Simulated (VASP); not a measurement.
# InP in VASP: single point with PBE+D3(BJ)

Aim: the single point of InP with PBE+D3(BJ).

Program: VASP 6.6.1. These are calculated values, not measurements. Logs are shortened: lines on timing, memory, paths and dates and some standing lists are left out, and cuts for length are marked.

### Step 1. The cell of the first run

The cell holds a slab with vacuum, 2 atoms: a = 4.241 Å, b = 4.241 Å, c = 19.751 Å, α = 90.00°, β = 90.00°, γ = 120.00°.

### Step 2. Single point, PBE+D3(BJ)

INCAR

```
PREC = Accurate
ENCUT = 400
EDIFF = 1E-6
ISMEAR = 0
SIGMA = 0.05
LREAL = F
LASPH = T
NELM = 120
ALGO = Normal
ISIF = 2
LWAVE = F
LCHARG = T
LDIPOL = T
IDIPOL = 3
DIPOL = 0.5 0.5 0.241
GGA = PE
IVDW = 12
LELF = T
LVHAR = T
LVACPOTAV = T
NBANDS = 16
GGA_COMPAT = F
NELMDL = -8
```

KPOINTS

```
Automatic mesh
0
Gamma
  9 9 1
```

POSCAR

```
InP
1.0
    4.2407510713      0.0000000000      0.0000000000
   -2.1203755356      3.6725981589      0.0000000000
    0.0000000000      0.0000000000     19.7511757864
In P
1 1
Direct
    0.3333333333      0.6666666667      0.2533532936
    0.6666666667      0.3333333333      0.2278345375
```

Potentials or basis: VASP PAW PBE potentials, release 64 (In_d, P).

Started as:

```sh
$ cat potpaw_PBE.64/In_d/POTCAR potpaw_PBE.64/P/POTCAR > POTCAR
$ mpirun -np 1 vasp_std > vasp.out
```

OUTCAR:

```text
PREC = Accurate
   ENCUT = 400
   EDIFF = 1E-6
   ISMEAR = 0
   LREAL = F
   LASPH = T
   NELM = 120
   ISIF = 2
   GGA = PE
   IVDW = 12
   NELMDL = -8
 IVDW          = 12

 ion  position               nearest neighbor table
   1  0.333  0.667  0.253-   2 2.50   2 2.50   2 2.50
   2  0.667  0.333  0.228-   1 2.50   1 2.50   1 2.50

  LATTYP: Found a hexagonal cell.
 ALAT       =     4.2407510713
 C/A-ratio  =     4.6574711541

  Lattice vectors:

 A1 = (   4.2407510713,   0.0000000000,   0.0000000000)
 A2 = (  -2.1203755356,   3.6725981589,   0.0000000000)
 A3 = (   0.0000000000,   0.0000000000,  19.7511757864)

Analysis of symmetry for initial positions (statically):
=====================================================================
 Subroutine PRICEL returns:
 Original cell was already a primitive cell.

 Routine SETGRP: Setting up the symmetry group for a
 hexagonal supercell.

 Subroutine GETGRP returns: Found  6 space group operations
 (whereof  6 operations were pure point group operations)
 out of a pool of 24 trial point group operations.

The static configuration has the point symmetry C_3v.

Analysis of symmetry for dynamics (positions and initial velocities):
=====================================================================
 Subroutine PRICEL returns:
 Original cell was already a primitive cell.

 Routine SETGRP: Setting up the symmetry group for a
 hexagonal supercell.

 Subroutine GETGRP returns: Found  6 space group operations
 (whereof  6 operations were pure point group operations)
 out of a pool of 24 trial point group operations.

The dynamic configuration has the point symmetry C_3v.

 Subroutine INISYM returns: Found  6 space group operations
 (whereof  6 operations are pure point group operations),
 and found     1 'primitive' translations

----------------------------------------------------------------------------------------

                                     Primitive cell

  volume of cell :     307.6162

  direct lattice vectors                    reciprocal lattice vectors
     4.240751071  0.000000000  0.000000000     0.235807286  0.136143400  0.000000000
    -2.120375536  3.672598159  0.000000000     0.000000000  0.272286800  0.000000000
     0.000000000  0.000000000 19.751175786     0.000000000  0.000000000  0.050629897

  length of vectors
     4.240751071  4.240751071 19.751175786     0.272286800  0.272286800  0.050629897

  position of ions in fractional coordinates (direct lattice)
     0.333333333  0.666666667  0.253353294
     0.666666667  0.333333333  0.227834538

[... 68 lines left out ...]
   NFREE  =      0    steps in history (QN), initial steepest desc. (CG)
   ISIF   =      2    stress and relaxation
   ISYM   =      2    0-nonsym 1-usesym 2-fastsym
   POTIM  = 0.5000    time-step for ionic-motion
   TEBEG  =    0.0;   TEEND  =   0.0 temperature during run
   PSTRESS=    0.0 pullay stress
   NELECT =      18.0000    total number of electrons
   NUPDOWN=      -1.0000    fix difference up-down
   EMIN   =  10.00;   EMAX   =-10.00  energy-range for DOS
   EFERMI =   0.00;   METHOD = LEGACY
   ISMEAR =     0;   SIGMA  =   0.05  broadening in eV -4-tet -1-fermi 0-gaus
   EFERMI_NEDOS =   21; number of points for ismear=-14 and -15
   IALGO  =     38    algorithm
   IMIX   =      4    mixing-type and parameters
     AMIX     =   0.40;   BMIX     =  1.00
     AMIX_MAG =   1.60;   BMIX_MAG =  1.00
  volume/ion in A,a.u.               =     153.81      1037.95
  Fermi-wavevector in a.u.,A,eV,Ry     =   0.635569  1.201051  5.496043  0.403948
  Thomas-Fermi vector in A             =   1.699946
   LORBIT       =      0    0 simple, 1 ext, 2 COOP (PROOUT), +10 PAW based schemes
   GGA     = PE    functional components
   LHFCALC =     F    Hartree Fock is set to
   AEXX    =    0.0000 exact exchange contribution
   IVDW    =    12    specifies the selected vdW correction
   LEPSILON=     F    determine dielectric tensor
   LRPA    =     F    only Hartree local field effects (RPA)
 non-spin polarized calculation
 Gauss-broadening in eV      SIGMA  =   0.05
  energy-cutoff  :      400.00
  volume of cell :      307.62
 maximum number of plane-waves:      5609
 NGX is ok and might be reduce to    28
   NGX = 13   NGY = 13   NGZ = 65

 number of electron      18.0000004 magnetization

 dipolmoment           0.000000      0.000000     -0.086221 electrons x Angstroem

 Free energy of the ion-electron system (eV)
  ---------------------------------------------------
  ext. energy  EPLUGINS =         0.00000000
  ---------------------------------------------------
  free energy    TOTEN  =        -7.54214170 eV

  energy without entropy =       -7.54214170  energy(sigma->0) =       -7.54214170

 E-fermi :  -3.2506     XC(G=0):  -2.1888

 val. band max:       -3.5236889838   @ k =   0.3333   0.3333   0.0000
 cond. band min:      -2.5248022508   @ k =   0.0000   0.0000   0.0000
 fundamental gap:      0.9988867330
 Fermi energy:        -3.2506055743

 k-point     1 :       0.0000    0.0000    0.0000
  band No.  band energies     occupation
      1     -17.6097      2.00000
      2     -17.4715      2.00000
      3     -17.4715      2.00000
      4     -17.3839      2.00000
      5     -17.3839      2.00000
      6     -13.5313      2.00000
[... 205 lines left out ...]
      3     -17.4503      2.00000
      4     -17.3948      2.00000
      5     -17.3558      2.00000
      6     -12.0582      2.00000
[... 8 lines left out ...]
     15       4.2181      0.00000
     16       4.3028      0.00000

------------------------ aborting loop because EDIFF is reached ----------------------------------------

 Edisp (eV)   -0.25375

 E8    (eV) :    -0.1198

  FORCE on cell =-STRESS in cart. coord.  units (eV):
  Direction    XX          YY          ZZ          XY          YZ          ZX
  --------------------------------------------------------------------------------------
  -------------------------------------------------------------------------------------
  Total      -0.68005    -0.68005    -0.04221    -0.00000    -0.00000    -0.00000
  in kB      -3.54195    -3.54195    -0.21987    -0.00000    -0.00000    -0.00000
  external pressure =       -2.43 kB  Pullay stress =        0.00 kB

 VOLUME and BASIS-vectors are now :
 -----------------------------------------------------------------------------
  energy-cutoff  :      400.00
  volume of cell :      307.62
      direct lattice vectors                 reciprocal lattice vectors
     4.240751071  0.000000000  0.000000000     0.235807286  0.136143400  0.000000000
    -2.120375536  3.672598159  0.000000000     0.000000000  0.272286800  0.000000000
     0.000000000  0.000000000 19.751175786     0.000000000  0.000000000  0.050629897

 POSITION                                       TOTAL-FORCE (eV/Angst)
 -----------------------------------------------------------------------------------
     -0.00000      2.44840      5.00403        -0.000000      0.000000     -0.049728
      2.12038      1.22420      4.50000         0.000000     -0.000000      0.049728
 -----------------------------------------------------------------------------------
    total drift:                                0.000001     -0.000002      0.000542

  FREE ENERGIE OF THE ION-ELECTRON SYSTEM (eV)
  ---------------------------------------------------
  free  energy   TOTEN  =        -7.7958965861 eV

  energy  without entropy=       -7.7958965861  energy(sigma->0) =       -7.79589659

 vacuum level on the upper side and lower side of the slab         1.131         2.133
```

OSZICAR:

```text
N       E                     dE             d eps       ncg     rms          rms(c)
DAV:   1     0.998528899894E+02    0.99853E+02   -0.60630E+03   424   0.652E+02
DAV:   2     0.812950657910E+00   -0.99040E+02   -0.97049E+02   480   0.198E+02
DAV:   3    -0.792368979155E+01   -0.87366E+01   -0.86842E+01   520   0.669E+01
[... 18 lines left out ...]
DAV:  22    -0.754212908748E+01   -0.14156E-04   -0.99559E-07   360   0.476E-03    0.184E-03
DAV:  23    -0.754213562881E+01   -0.65413E-05   -0.22335E-07   336   0.172E-03    0.225E-03
DAV:  24    -0.754213957761E+01   -0.39488E-05   -0.15348E-07   328   0.208E-03    0.930E-04
DAV:  25    -0.754214113965E+01   -0.15620E-05   -0.30779E-08   344   0.737E-04    0.400E-04
DAV:  26    -0.754214169970E+01   -0.56005E-06   -0.11516E-08   336   0.414E-04
   1 F= -.77958966E+01 E0= -.77958966E+01  d E =-.772706E-16
```

stdout:

```text
POSCAR found type information on POSCAR InP
 POSCAR found :  2 types and       2 ions
 scaLAPACK will be used
 LDA part: xc-table for (Slater+PW92), standard interpolation
 POSCAR, INCAR and KPOINTS ok, starting setup
 FFT: planning ... GRIDC
 FFT: planning ... GRID_SOFT
 FFT: planning ... GRID
 WAVECAR not read
 entering main loop
 -----------------------------------------------------------------------------
|                                                                             |
|           W    W    AA    RRRRR   N    N  II  N    N   GGGG   !!!           |
|           W    W   A  A   R    R  NN   N  II  NN   N  G    G  !!!           |
|           W    W  A    A  R    R  N N  N  II  N N  N  G       !!!           |
|           W WW W  AAAAAA  RRRRR   N  N N  II  N  N N  G  GGG   !            |
|           WW  WW  A    A  R   R   N   NN  II  N   NN  G    G                |
|           W    W  A    A  R    R  N    N  II  N    N   GGGG   !!!           |
|                                                                             |
|     Did not find any points to average over, which means that no vacuum     |
|     field-free region was found. Please increase the size of  your cell     |
|     in the dimension of the dipole correction to obtain accurate            |
|     workfunction values.                                                    |
|                                                                             |
 -----------------------------------------------------------------------------
```

Wall time 1.7 min (1 thread of Intel Xeon (Emerald Rapids), shared host); peak memory 0.33 GiB.

Results:

```yaml
Free_energy: -7.7959 eV
Largest_force: 0.050 eV/Å
Band_gap_on_the_k_mesh: 1.00 eV (least direct gap 1.21 eV)
Dispersion_energy_per_atom: -0.127 eV
```

Forces on the atoms (eV/Å):
```
In   0.000  0.000 -0.050
P    0.000  0.000  0.050
```

Caveat: spin-orbit coupling is left out, which moves the levels of the heavy elements.
